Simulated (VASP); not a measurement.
# P (Pm-3m) in VASP: single point with r2SCAN+rVV10

Aim: the single point of P with r2SCAN+rVV10.

Program: VASP 6.6.1. These are calculated values, not measurements. Logs are shortened: lines on timing, memory, paths and dates and some standing lists are left out, and cuts for length are marked.

## 1. The cell of the first run

The structure is cubic, space group Pm-3m (No. 221). Conventional cell: a = 2.339 Å, b = 2.339 Å, c = 2.339 Å, α = 90.00°, β = 90.00°, γ = 90.00°. Within 3.1 Å of P (site symmetry m-3m) lie 6 P at 2.34 Å.

This isn't the form of P at room conditions, which is orthorhombic.

## 2. Single point, r2SCAN+rVV10

File POSCAR:

```
P
1.0
    2.3388663648      0.0000000000      0.0000000000
    0.0000000000      2.3388663648      0.0000000000
    0.0000000000      0.0000000000      2.3388663648
P
1
Direct
    0.0000000000      0.0000000000      0.0000000000
```

File INCAR.step1:

```
PREC     = Accurate       # precision mode
ENCUT    = 550            # plane-wave cutoff, eV
ISMEAR   = 0              # smearing method
SIGMA    = 0.1            # smearing width, eV
LREAL    = False          # projectors in reciprocal space
LASPH    = True           # aspherical terms in the spheres
NELM     = 120            # most SCF steps
NBANDS   = 8              # bands
GGA      = PE             # functional
ALGO     = Normal         # electronic algorithm
EDIFF    = 1E-5           # SCF threshold, eV
LWAVE    = True           # write WAVECAR
LCHARG   = False          # write CHGCAR
GGA_COMPAT= False
```

File INCAR.step2:

```
PREC     = Accurate       # precision mode
ENCUT    = 550            # plane-wave cutoff, eV
EDIFF    = 1E-6           # SCF threshold, eV
ISMEAR   = 0              # smearing method
SIGMA    = 0.1            # smearing width, eV
LREAL    = False          # projectors in reciprocal space
LASPH    = True           # aspherical terms in the spheres
NELM     = 120            # most SCF steps
ALGO     = Normal         # electronic algorithm
ISIF     = 2              # what is computed and relaxed
LWAVE    = False          # write WAVECAR
LCHARG   = False          # write CHGCAR
METAGGA  = R2SCAN         # meta-GGA
LMIXTAU  = True         
LUSE_VDW = True         
IVDW_NL  = 2            
BPARAM   = 11.95        
CPARAM   = 0.0093       
NBANDS   = 8              # bands
ISTART   = 1            
GGA_COMPAT= False
```

File KPOINTS:

```
regular mesh
0
Gamma
  18 18 18
```

Potentials or basis: VASP PAW PBE potentials, release 64 (P).

Started as:

```
$ cat potpaw_PBE.64/P/POTCAR > POTCAR
$ cp INCAR.step1 INCAR
$ mpirun -np 1 vasp_std > vasp.out
$ cp INCAR.step2 INCAR
$ mpirun -np 1 vasp_std > vasp.out
```

OUTCAR:

```text
PREC = Accurate
   ENCUT = 550
   EDIFF = 1E-6
   ISMEAR = 0
   LREAL = False
   LASPH = True
   NELM = 120
   ISIF = 2
   METAGGA = R2SCAN
   IVDW_NL = 2
   BPARAM = 11.95
   ISTART = 1

 ion  position               nearest neighbor table
   1  0.000  0.000  0.000-

  LATTYP: Found a simple cubic cell.
 ALAT       =     2.3388663648

  Lattice vectors:

 A1 = (   2.3388663648,   0.0000000000,   0.0000000000)
 A2 = (   0.0000000000,   2.3388663648,   0.0000000000)
 A3 = (   0.0000000000,   0.0000000000,   2.3388663648)

Analysis of symmetry for initial positions (statically):
=====================================================================
 Subroutine PRICEL returns:
 Original cell was already a primitive cell.

 Routine SETGRP: Setting up the symmetry group for a
 simple cubic supercell.

 Subroutine GETGRP returns: Found 48 space group operations
 (whereof 48 operations were pure point group operations)
 out of a pool of 48 trial point group operations.

The static configuration has the point symmetry O_h .

Analysis of symmetry for dynamics (positions and initial velocities):
=====================================================================
 Subroutine PRICEL returns:
 Original cell was already a primitive cell.

 Routine SETGRP: Setting up the symmetry group for a
 simple cubic supercell.

 Subroutine GETGRP returns: Found 48 space group operations
 (whereof 48 operations were pure point group operations)
 out of a pool of 48 trial point group operations.

The dynamic configuration has the point symmetry O_h .

 Subroutine INISYM returns: Found 48 space group operations
 (whereof 48 operations are pure point group operations),
 and found     1 'primitive' translations

----------------------------------------------------------------------------------------

                                     Primitive cell

  volume of cell :      12.7943

  direct lattice vectors                    reciprocal lattice vectors
     2.338866365  0.000000000  0.000000000     0.427557562  0.000000000  0.000000000
     0.000000000  2.338866365  0.000000000     0.000000000  0.427557562  0.000000000
     0.000000000  0.000000000  2.338866365     0.000000000  0.000000000  0.427557562

  length of vectors
     2.338866365  2.338866365  2.338866365     0.427557562  0.427557562  0.427557562

  position of ions in fractional coordinates (direct lattice)
     0.000000000  0.000000000  0.000000000

  ion indices of the primitive-cell ions
   primitive index   ion index
                 1           1

----------------------------------------------------------------------------------------

 KPOINTS: regular mesh

Automatic generation of k-mesh.
 Grid dimensions read from file:
 generate k-points for:   18   18   18

 Generating k-lattice:

  Cartesian coordinates                     Fractional coordinates (reciprocal lattice)
     0.023753198  0.000000000  0.000000000     0.055555556  0.000000000  0.000000000
     0.000000000  0.023753198  0.000000000     0.000000000  0.055555556  0.000000000
     0.000000000  0.000000000  0.023753198     0.000000000  0.000000000  0.055555556

  Length of vectors
     0.023753198  0.023753198  0.023753198

  Shift w.r.t. Gamma in fractional coordinates (k-lattice)
     0.000000000  0.000000000  0.000000000

 Subroutine IBZKPT returns following result:
 ===========================================

 Found    220 irreducible k-points:

 Following reciprocal coordinates:
            Coordinates               Weight
  0.000000  0.000000  0.000000      1.000000
  0.055556  0.000000  0.000000      6.000000
  0.111111  0.000000  0.000000      6.000000
  0.166667  0.000000  0.000000      6.000000
  0.222222  0.000000  0.000000      6.000000
  0.277778  0.000000  0.000000      6.000000
[... 16 lines left out ...]
  0.277778  0.111111  0.000000     24.000000
  0.333333  0.111111  0.000000     24.000000
 [... further k-points ...]
   k-points           NKPTS =    220   k-points in BZ     NKDIM =    220   number of bands    NBANDS=      8
   number of dos      NEDOS =    301   number of ions     NIONS =      1
   total plane-waves  NPLWV =   5832
   dimension x,y,z NGX =    18 NGY =   18 NGZ =   18
   dimension x,y,z NGXF=    36 NGYF=   36 NGZF=   36
   ions per type =               1
   NGX,Y,Z   is equivalent  to a cutoff of  12.79, 12.79, 12.79 a.u.
   NGXF,Y,Z  is equivalent  to a cutoff of  25.59, 25.59, 25.59 a.u.
 SYSTEM =  unknown system
   PREC   = accura    normal or accurate (medium, high low for compatibility)
   ISTART =      1    job   : 0-new  1-cont  2-samecut
   ICHARG =      0    charge: 1-file 2-atom 10-const
   ISPIN  =      1    spin polarized calculation?
   LNONCOLLINEAR =      F non collinear calculations
   LSORBIT =      F    spin-orbit coupling
   LASPH  =      T    aspherical Exc in radial PAW
   ENCUT  =  550.0 eV  40.42 Ry    6.36 a.u.   4.47  4.47  4.47*2*pi/ulx,y,z
   NELM   =    120;   NELMIN=  2; NELMDL=  0     # of ELM steps
   EDIFF  = 0.1E-05   stopping-criterion for ELM
   LREAL  =      F    real-space projection
   EDIFFG = 0.1E-04   stopping-criterion for IOM
   NSW    =      0    number of steps for IOM
   IBRION =     -1    ionic relax: 0-MD 1-quasi-New 2-CG
   NFREE  =      0    steps in history (QN), initial steepest desc. (CG)
   ISIF   =      2    stress and relaxation
   ISYM   =      2    0-nonsym 1-usesym 2-fastsym
   POTIM  = 0.5000    time-step for ionic-motion
   TEBEG  =    0.0;   TEEND  =   0.0 temperature during run
   PSTRESS=    0.0 pullay stress
   NELECT =       5.0000    total number of electrons
   NUPDOWN=      -1.0000    fix difference up-down
   EMIN   =  10.00;   EMAX   =-10.00  energy-range for DOS
   EFERMI =   0.00;   METHOD = LEGACY
   ISMEAR =     0;   SIGMA  =   0.10  broadening in eV -4-tet -1-fermi 0-gaus
   EFERMI_NEDOS =   21; number of points for ismear=-14 and -15
   IALGO  =     38    algorithm
   IMIX   =      4    mixing-type and parameters
     AMIX     =   0.40;   BMIX     =  1.00
     AMIX_MAG =   1.60;   BMIX_MAG =  1.00
  volume/ion in A,a.u.               =      12.79        86.34
  Fermi-wavevector in a.u.,A,eV,Ry     =   1.196904  2.261821 19.491433  1.432580
  Thomas-Fermi vector in A             =   2.332833
   LORBIT       =      0    0 simple, 1 ext, 2 COOP (PROOUT), +10 PAW based schemes
   METAGGA = R2SCAN    functional components
   LHFCALC =     F    Hartree Fock is set to
   AEXX    =    0.0000 exact exchange contribution
   IVDW_NL    =     2    kernel type
   BPARAM     =11.9500
   IVDW    =     0    specifies the selected vdW correction
   LEPSILON=     F    determine dielectric tensor
   LRPA    =     F    only Hartree local field effects (RPA)
 non-spin polarized calculation
 Gauss-broadening in eV      SIGMA  =   0.10
  energy-cutoff  :      550.00
  volume of cell :       12.79
 maximum number of plane-waves:       389
 NGX is ok and might be reduce to    18

 number of electron       5.0000002 magnetization

 Free energy of the ion-electron system (eV)
  ---------------------------------------------------
  ext. energy  EPLUGINS =         0.00000000
  ---------------------------------------------------
  free energy    TOTEN  =        -8.69086737 eV

  energy without entropy =       -8.68916535  energy(sigma->0) =       -8.69001636

 E-fermi :  11.4541     XC(G=0): -12.5074

 val. band max:       11.4424542582   @ k =   0.4444   0.2778   0.1667
 cond. band min:      11.4561224663   @ k =   0.1667   0.1111   0.1111
 fundamental gap:      0.0136682081
 Fermi energy:        11.4541229714

 k-point     1 :       0.0000    0.0000    0.0000
  band No.  band energies     occupation
      1      -7.2270      2.00000
      2      17.6684      0.00000
      3      17.6684      0.00000
      4      17.6684      0.00000
      5      18.4945      0.00000
      6      18.4945      0.00000
      7      28.8670      0.00000
      8      39.3416      0.00000

 k-point     2 :       0.0556    0.0000    0.0000
  band No.  band energies     occupation
      1      -7.1450      2.00000
      2      15.7010      0.00000
      3      17.7353      0.00000
      4      17.7353      0.00000
      5      18.5594      0.00000
      6      20.3824      0.00000
      7      29.1232      0.00000
      8      38.6931      0.00000

 k-point     3 :       0.1111    0.0000    0.0000
  band No.  band energies     occupation
      1      -6.8996      2.00000
      2      13.3842      0.00000
      3      17.9348      0.00000
      4      17.9348      0.00000
      5      18.7507      0.00000
      6      22.4194      0.00000
      7      29.9185      0.00000
      8      37.1634      0.00000

 k-point     4 :       0.1667    0.0000    0.0000
  band No.  band energies     occupation
      1      -6.4926      2.00000
      2      11.1187      2.00000
      3      18.2632      0.00000
      4      18.2632      0.00000
      5      19.0604      0.00000
      6      24.1414      0.00000
      7      31.2625      0.00000
      8      35.3140      0.00000

 k-point     5 :       0.2222    0.0000    0.0000
  band No.  band energies     occupation
      1      -5.9278      2.00000
      2       8.9486      2.00000
      3      18.7129      0.00000
      4      18.7129      0.00000
      5      19.4722      0.00000
      6      25.5457      0.00000
      7      32.9694      0.00000
      8      33.4267      0.00000

 k-point     6 :       0.2778    0.0000    0.0000
  band No.  band energies     occupation
      1      -5.2120      2.00000
      2       6.9013      2.00000
      3      19.2690      0.00000
      4      19.2690      0.00000
      5      19.9588      0.00000
      6      26.7563      0.00000
      7      31.6300      0.00000
      8      31.6300      0.00000

 k-point     7 :       0.3333    0.0000    0.0000
  band No.  band energies     occupation
      1      -4.3594      2.00000
      2       5.0035      2.00000
      3      19.9021      0.00000
      4      19.9021      0.00000
      5      20.4763      0.00000
      6      27.8948      0.00000
      7      30.0041      0.00000
      8      30.0041      0.00000
[... 133 lines left out ...]
 k-point    20 :       0.1111    0.1111    0.0000
  band No.  band energies     occupation
      1      -6.5725      2.00000
      2      13.0288      0.00000
      3      14.4933      0.00000
      4      18.2003      0.00000
      5      21.0767      0.00000
      6      24.2996      0.00000
      7      30.5475      0.00000
      8      34.8902      0.00000

 k-point    21 :       0.1667    0.1111    0.0000
  band No.  band energies     occupation
      1      -6.1659      2.00000
      2      11.2648      1.99258
      3      14.3571      0.00000
      4      18.5278      0.00000
      5      21.6286      0.00000
      6      25.9720      0.00000
      7      31.0353      0.00000
      8      33.5560      0.00000

 k-point    22 :       0.2222    0.1111    0.0000
  band No.  band energies     occupation
      1      -5.6015      2.00000
      2       9.1849      2.00000
      3      14.7451      0.00000
      4      18.9761      0.00000
      5      22.1425      0.00000
      6      27.3251      0.00000
      7      30.2941      0.00000
      8      33.6560      0.00000

 k-point    23 :       0.2778    0.1111    0.0000
  band No.  band energies     occupation
      1      -4.8862      2.00000
      2       7.1704      2.00000
      3      15.2928      0.00000
      4      19.5304      0.00000
      5      22.6882      0.00000
      6      27.7024      0.00000
      7      29.5248      0.00000
      8      31.8680      0.00000

 k-point    24 :       0.3333    0.1111    0.0000
  band No.  band energies     occupation
      1      -4.0342      2.00000
      2       5.2884      2.00000
      3      15.9286      0.00000
      4      20.1611      0.00000
      5      23.2378      0.00000
      6      26.5815      0.00000
      7      30.1513      0.00000
      8      30.2490      0.00000

 [... further k-points ...]
[... 5 lines left out ...]
  --------------------------------------------------------------------------------------
  -------------------------------------------------------------------------------------
  Total        1.4381177      1.4381177      1.4381177     -0.0000000      0.0000000      0.0000000
  in kB      180.0896594    180.0896594    180.0896594     -0.0000000      0.0000000      0.0000000
  external PRESSURE =     180.0896594 kB  Pullay stress =       0.0000000 kB

 VOLUME and BASIS-vectors are now :
 -----------------------------------------------------------------------------
  energy-cutoff  :      550.00
  volume of cell :       12.79
      direct lattice vectors                 reciprocal lattice vectors
     2.338866365  0.000000000  0.000000000     0.427557562  0.000000000  0.000000000
     0.000000000  2.338866365  0.000000000     0.000000000  0.427557562  0.000000000
     0.000000000  0.000000000  2.338866365     0.000000000  0.000000000  0.427557562

 POSITION                                       TOTAL-FORCE (eV/Angst)
 -----------------------------------------------------------------------------------
      0.00000      0.00000      0.00000         0.000000      0.000000      0.000000
 -----------------------------------------------------------------------------------
    total drift:                                0.000000      0.000000      0.000000

  FREE ENERGIE OF THE ION-ELECTRON SYSTEM (eV)
  ---------------------------------------------------
  free  energy   TOTEN  =        -8.6908673724 eV

  energy  without entropy=       -8.6891653484  energy(sigma->0) =       -8.69001636
```

It took 65 s on 1 thread of Intel Xeon 8481C, shared host; peak memory 0.17 GiB.

Results:

- Free energy: -8.6909 eV
- Pressure: 18.0 GPa
- Band gap on the k mesh: zero (an odd number of electrons rules out a gap without spin polarisation)

Levels at points of the mesh, in eV from the Fermi level:
```
           k point  band 1  band 2  band 3  band 4  band 5  band 6  band 7  band 8
(0.00, 0.00, 0.00)  -18.68    6.21    6.21    6.21    7.04    7.04   17.41   27.89
(0.50, 0.00, 0.00)  -13.43  -10.19    9.86    9.86    9.98   15.84   15.84   19.18
(0.50, 0.50, 0.00)   -7.54   -6.18   -6.18    0.52   13.34   18.82   18.82   20.06
(0.50, 0.50, 0.50)   -2.43   -2.43   -2.43    0.37    4.65    4.65    4.65   12.01
```

Caveat: the cell stands under pressure; the PAW data sets were made with another functional, which shifts forces and pressure a little; an odd number of electrons without spin polarisation forces a metal; a magnetic or distorted state may lie lower.
